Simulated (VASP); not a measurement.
# Ge in VASP: single point with PBE+D4

Aim: the single point of Ge with PBE+D4.

All numbers are computed with VASP 6.6.1; they aren't measurements. Logs are shortened: lines on timing, memory, paths and dates and some standing lists are left out, and cuts for length are marked.

## 1. The cell of the first run

The cell holds a sheet with vacuum, 2 atoms: a = 4.016 Å, b = 4.016 Å, c = 25.160 Å, α = 90.00°, β = 90.00°, γ = 120.00°.

## 2. Single point, PBE+D4

INCAR

```
  ALGO = Normal
  DIPOL = 0.5 0.5 0.292
  EDIFF = 1E-6
  ENCUT = 410
  GGA = PE
  GGA_COMPAT = F
  IDIPOL = 3
  ISIF = 2
  ISMEAR = 0
  IVDW = 13
  LASPH = T
  LCHARG = F
  LDIPOL = T
  LREAL = F
  LWAVE = F
  NBANDS = 21
  NELM = 120
  NELMDL = -8
  PREC = Accurate
  SIGMA = 0.03
```

KPOINTS

```
k-points
0
Gamma
  12 12 1
```

POSCAR

```
Ge
1.0
    4.0155537303      0.0000000000      0.0000000000
   -2.0077768651      3.4775715407      0.0000000000
    0.0000000000      0.0000000000     25.1599999975
Ge
2
Direct
    0.3333333333      0.6666666667      0.2781150542
    0.6666666667      0.3333333333      0.3053507646
```

Potentials or basis: VASP PAW PBE potentials, release 64 (Ge_d).

Launch:

```bash
cat potpaw_PBE.64/Ge_d/POTCAR > POTCAR
mpirun -np 1 vasp_std > vasp.out
```

OUTCAR:

```text
EDIFF = 1E-6
   ENCUT = 410
   GGA = PE
   ISIF = 2
   ISMEAR = 0
   IVDW = 13
   LASPH = T
   LREAL = F
   NELM = 120
   NELMDL = -8
   PREC = Accurate

 ion  position               nearest neighbor table
   1  0.333  0.667  0.278-   2 2.42   2 2.42   2 2.42
   2  0.667  0.333  0.305-   1 2.42   1 2.42   1 2.42

  LATTYP: Found a hexagonal cell.
 ALAT       =     4.0155537303
 C/A-ratio  =     6.2656364943

  Lattice vectors:

 A1 = (   4.0155537303,   0.0000000000,   0.0000000000)
 A2 = (  -2.0077768651,   3.4775715407,   0.0000000000)
 A3 = (   0.0000000000,   0.0000000000,  25.1599999975)

Analysis of symmetry for initial positions (statically):
=====================================================================
 Subroutine PRICEL returns:
 Original cell was already a primitive cell.

 Routine SETGRP: Setting up the symmetry group for a
 hexagonal supercell.

 Subroutine GETGRP returns: Found 12 space group operations
 (whereof  6 operations were pure point group operations)
 out of a pool of 24 trial point group operations.

The static configuration has the point symmetry C_3v.
 The point group associated with its full space group is D_3d.

Analysis of symmetry for dynamics (positions and initial velocities):
=====================================================================
 Subroutine PRICEL returns:
 Original cell was already a primitive cell.

 Routine SETGRP: Setting up the symmetry group for a
 hexagonal supercell.

 Subroutine GETGRP returns: Found 12 space group operations
 (whereof  6 operations were pure point group operations)
 out of a pool of 24 trial point group operations.

The dynamic configuration has the point symmetry C_3v.
 The point group associated with its full space group is D_3d.

 Subroutine INISYM returns: Found 12 space group operations
 (whereof  6 operations are pure point group operations),
 and found     1 'primitive' translations

----------------------------------------------------------------------------------------

                                     Primitive cell

  volume of cell :     351.3437

  direct lattice vectors                    reciprocal lattice vectors
     4.015553730  0.000000000  0.000000000     0.249031657  0.143778494  0.000000000
    -2.007776865  3.477571541  0.000000000     0.000000000  0.287556989  0.000000000
     0.000000000  0.000000000 25.159999998     0.000000000  0.000000000  0.039745628

  length of vectors
     4.015553730  4.015553730 25.159999998     0.287556989  0.287556989  0.039745628

  position of ions in fractional coordinates (direct lattice)
     0.333333333  0.666666667  0.278115054
     0.666666667  0.333333333  0.305350765

  ion indices of the primitive-cell ions
   primitive index   ion index
                 1           1
                 2           2

----------------------------------------------------------------------------------------

 KPOINTS: k-points

Automatic generation of k-mesh.
 Grid dimensions read from file:
 generate k-points for:   12   12    1

 Generating k-lattice:

  Cartesian coordinates                     Fractional coordinates (reciprocal lattice)
     0.020752638  0.011981541  0.000000000     0.083333333  0.000000000  0.000000000
     0.000000000  0.023963082  0.000000000     0.000000000  0.083333333  0.000000000
     0.000000000  0.000000000  0.039745628     0.000000000  0.000000000  1.000000000

  Length of vectors
     0.023963082  0.023963082  0.039745628

  Shift w.r.t. Gamma in fractional coordinates (k-lattice)
     0.000000000  0.000000000  0.000000000

 Subroutine IBZKPT returns following result:
 ===========================================

 Found     19 irreducible k-points:

 Following reciprocal coordinates:
            Coordinates               Weight
  0.000000  0.000000  0.000000      1.000000
  0.083333  0.000000  0.000000      6.000000
  0.166667  0.000000  0.000000      6.000000
  0.250000  0.000000  0.000000      6.000000
  0.333333  0.000000  0.000000      6.000000
  0.416667  0.000000  0.000000      6.000000
[... 11 lines left out ...]
  0.333333  0.250000  0.000000     12.000000
  0.333333  0.333333  0.000000      2.000000
   k-points           NKPTS =     19   k-points in BZ     NKDIM =     19   number of bands    NBANDS=     21
   number of dos      NEDOS =    301   number of ions     NIONS =      2
   total plane-waves  NPLWV = 131712
   dimension x,y,z NGX =    28 NGY =   28 NGZ =  168
   dimension x,y,z NGXF=    56 NGYF=   56 NGZF=  336
   ions per type =               2
   NGX,Y,Z   is equivalent  to a cutoff of  11.59, 11.59, 11.10 a.u.
   NGXF,Y,Z  is equivalent  to a cutoff of  23.18, 23.18, 22.20 a.u.
 SYSTEM =  unknown system
   PREC   = accura    normal or accurate (medium, high low for compatibility)
   ISTART =      0    job   : 0-new  1-cont  2-samecut
   ICHARG =      2    charge: 1-file 2-atom 10-const
   ISPIN  =      1    spin polarized calculation?
   LNONCOLLINEAR =      F non collinear calculations
   LSORBIT =      F    spin-orbit coupling
   LASPH  =      T    aspherical Exc in radial PAW
   ENCUT  =  410.0 eV  30.13 Ry    5.49 a.u.   6.63  6.63 41.54*2*pi/ulx,y,z
   NELM   =    120;   NELMIN=  2; NELMDL= -8     # of ELM steps
   EDIFF  = 0.1E-05   stopping-criterion for ELM
   LREAL  =      F    real-space projection
   EDIFFG = 0.1E-04   stopping-criterion for IOM
   NSW    =      0    number of steps for IOM
   IBRION =     -1    ionic relax: 0-MD 1-quasi-New 2-CG
   NFREE  =      0    steps in history (QN), initial steepest desc. (CG)
   ISIF   =      2    stress and relaxation
   ISYM   =      2    0-nonsym 1-usesym 2-fastsym
   POTIM  = 0.5000    time-step for ionic-motion
   TEBEG  =    0.0;   TEEND  =   0.0 temperature during run
   PSTRESS=    0.0 pullay stress
   NELECT =      28.0000    total number of electrons
   NUPDOWN=      -1.0000    fix difference up-down
   EMIN   =  10.00;   EMAX   =-10.00  energy-range for DOS
   EFERMI =   0.00;   METHOD = LEGACY
   ISMEAR =     0;   SIGMA  =   0.03  broadening in eV -4-tet -1-fermi 0-gaus
   EFERMI_NEDOS =   21; number of points for ismear=-14 and -15
   IALGO  =     38    algorithm
   IMIX   =      4    mixing-type and parameters
     AMIX     =   0.40;   BMIX     =  1.00
     AMIX_MAG =   1.60;   BMIX_MAG =  1.00
  volume/ion in A,a.u.               =     175.67      1185.49
  Fermi-wavevector in a.u.,A,eV,Ry     =   0.704504  1.331320  6.752923  0.496326
  Thomas-Fermi vector in A             =   1.789763
   LORBIT       =      0    0 simple, 1 ext, 2 COOP (PROOUT), +10 PAW based schemes
   GGA     = PE    functional components
   LHFCALC =     F    Hartree Fock is set to
   AEXX    =    0.0000 exact exchange contribution
   IVDW    =    13    specifies the selected vdW correction
   LEPSILON=     F    determine dielectric tensor
   LRPA    =     F    only Hartree local field effects (RPA)
 non-spin polarized calculation
 Gauss-broadening in eV      SIGMA  =   0.03
  energy-cutoff  :      410.00
  volume of cell :      351.34
 maximum number of plane-waves:      6719
 NGX is ok and might be reduce to    28

 dipolmoment           0.000000      0.000000     -0.000002 electrons x Angstroem

 number of electron      27.9999967 magnetization

 dipolmoment           0.000000      0.000000      0.000000 electrons x Angstroem

 Free energy of the ion-electron system (eV)
  ---------------------------------------------------
  ext. energy  EPLUGINS =         0.00000000
  ---------------------------------------------------
  free energy    TOTEN  =        -8.07420949 eV

  energy without entropy =       -8.07373933  energy(sigma->0) =       -8.07397441

 E-fermi :  -3.2857     XC(G=0):  -1.8339

 val. band max:       -3.2857485456   @ k =   0.3333   0.3333   0.0000
 cond. band min:      -3.2857480231   @ k =   0.3333   0.3333   0.0000
 fundamental gap:      0.0000005225
 Fermi energy:        -3.2857482844

 k-point     1 :       0.0000    0.0000    0.0000
  band No.  band energies     occupation
      1     -27.7857      2.00000
      2     -27.7857      2.00000
      3     -27.7343      2.00000
      4     -27.7343      2.00000
      5     -27.7311      2.00000
      6     -27.6626      2.00000
[... 13 lines left out ...]
     20       1.1732      0.00000
     21       1.6484      0.00000

 k-point     2 :       0.0833    0.0000    0.0000
  band No.  band energies     occupation
      1     -27.7896      2.00000
      2     -27.7885      2.00000
      3     -27.7427      2.00000
      4     -27.7301      2.00000
      5     -27.7201      2.00000
      6     -27.6582      2.00000
[... 13 lines left out ...]
     20       1.2541      0.00000
     21       1.7040      0.00000

 k-point     3 :       0.1667    0.0000    0.0000
  band No.  band energies     occupation
      1     -27.7973      2.00000
      2     -27.7945      2.00000
      3     -27.7519      2.00000
      4     -27.7209      2.00000
      5     -27.7072      2.00000
      6     -27.6457      2.00000
[... 13 lines left out ...]
     20       1.6815      0.00000
     21       1.8614      0.00000
[... 337 lines left out ...]
 k-point    18 :       0.3333    0.2500    0.0000
  band No.  band energies     occupation
      1     -27.8271      2.00000
      2     -27.7935      2.00000
      3     -27.7880      2.00000
      4     -27.6935      2.00000
      5     -27.6451      2.00000
      6     -27.6239      2.00000
[... 13 lines left out ...]
     20       3.8388      0.00000
     21       4.1734      0.00000

 k-point    19 :       0.3333    0.3333    0.0000
  band No.  band energies     occupation
      1     -27.8299      2.00000
      2     -27.7909      2.00000
      3     -27.7909      2.00000
      4     -27.6910      2.00000
      5     -27.6267      2.00000
      6     -27.6267      2.00000
[... 13 lines left out ...]
     20       3.6071      0.00000
     21       3.8099      0.00000

------------------------ aborting loop because EDIFF is reached ----------------------------------------

 vacuum level on the upper side and lower side of the slab       (xc-potential included)        -0.008        -0.008

  DFT-D4 for vdW energy calculation

  Edisp (eV):   -0.36228

  FORCE on cell =-STRESS in cart. coord.  units (eV):
  Direction    XX          YY          ZZ          XY          YZ          ZX
  --------------------------------------------------------------------------------------
  -------------------------------------------------------------------------------------
  Total      -0.12458    -0.12458    -0.11077    -0.00000     0.00000     0.00000
  in kB      -0.56809    -0.56809    -0.50513    -0.00000     0.00000     0.00000
  external pressure =       -0.55 kB  Pullay stress =        0.00 kB

 VOLUME and BASIS-vectors are now :
 -----------------------------------------------------------------------------
  energy-cutoff  :      410.00
  volume of cell :      351.34
      direct lattice vectors                 reciprocal lattice vectors
     4.015553730  0.000000000  0.000000000     0.249031657  0.143778494  0.000000000
    -2.007776865  3.477571541  0.000000000     0.000000000  0.287556989  0.000000000
     0.000000000  0.000000000 25.159999998     0.000000000  0.000000000  0.039745628

 POSITION                                       TOTAL-FORCE (eV/Angst)
 -----------------------------------------------------------------------------------
     -0.00000      2.31838      6.99737         0.000000      0.000000      0.002278
      2.00778      1.15919      7.68263        -0.000000     -0.000000     -0.002278
 -----------------------------------------------------------------------------------
    total drift:                               -0.000000      0.000000     -0.000058

  FREE ENERGIE OF THE ION-ELECTRON SYSTEM (eV)
  ---------------------------------------------------
  free  energy   TOTEN  =        -8.4364898673 eV

  energy  without entropy=       -8.4360197093  energy(sigma->0) =       -8.43625479

 vacuum level on the upper side and lower side of the slab         1.171         1.171
```

Run time: 3 min. Hardware: 1 thread of Intel Xeon 8481C, shared host; peak memory 0.37 GiB.

What came out:

```
Free energy                : -8.4365 eV
Band gap on the k mesh     : zero (filled and empty bands touch)
Dispersion energy per atom : -0.181 eV
```

Forces on the atoms (eV/Å):
```
Ge   0.000  0.000  0.002
Ge   0.000  0.000 -0.002
```
